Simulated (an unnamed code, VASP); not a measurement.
# N in VASP and in the unnamed code

```xyz
2
Lattice="3.3387 0.0000 0.0000 -1.6693 2.8914 0.0000 0.0000 0.0000 6.3612" Properties=species:S:1:pos:R:3 pbc="T T T"
N     0.0000    1.9276    1.5903
N     1.6693    0.9638    4.7709
```

Change from the starting cell: strain -0.080 along x and y, +0.080 along z, atoms carried along.

Alike in both runs: task single point; functional r2SCAN; k mesh 6 × 6 × 4; occupations gaussian, width 0.05 eV; collinear spin.

|  | VASP | unnamed code |
| --- | --- | --- |
| version | VASP 6.6.1 | unnamed code |
| potentials or method | VASP PAW PBE potentials, release 64 (N) | scalar-relativistic, plane waves, PAW |
| plane-wave cutoff (eV) | 520 | 500 |
| valence electrons in the cell | 10 | 10 |

The unnamed code gave:

```
gap on the k mesh at the Fermi level (eV)                     : 3.46
least direct gap on the mesh (eV)                             : 3.46
pressure (GPa)                                                : 0.7
traceless stress, the component that is largest in VASP (GPa) : -0.57
net moment per atom (μB)                                      : 3.00
size of the moment on the site where the two differ most (μB) : 2.87
```

What did VASP give for the same quantities?

gap on the k mesh at the Fermi level (eV): 3.47; least direct gap on the mesh (eV): 3.47; pressure (GPa): 0.6; traceless stress, the component that is largest in VASP (GPa): -0.57; net moment per atom (μB): 3.00; size of the moment on the site where the two differ most (μB): 1.99.

VASP's potentials were made for PBE, not for r2SCAN. Site moments also hang on the region over which each program counts them. The unnamed code's warnings: stability check not made.

Cost of the runs:

- unnamed code: 9.9 s of wall time on 1 thread of an Arm Neoverse V1, started by `dft run input.yaml --threads 1 --pin off --max-ram 2560MiB --backend cpu --events-out ev --progress --plain --runs-dir out`.

Each run was timed once on a host shared with other jobs, which can slow it. A run may also have computed things that aren't shown. The unnamed code was a development build.
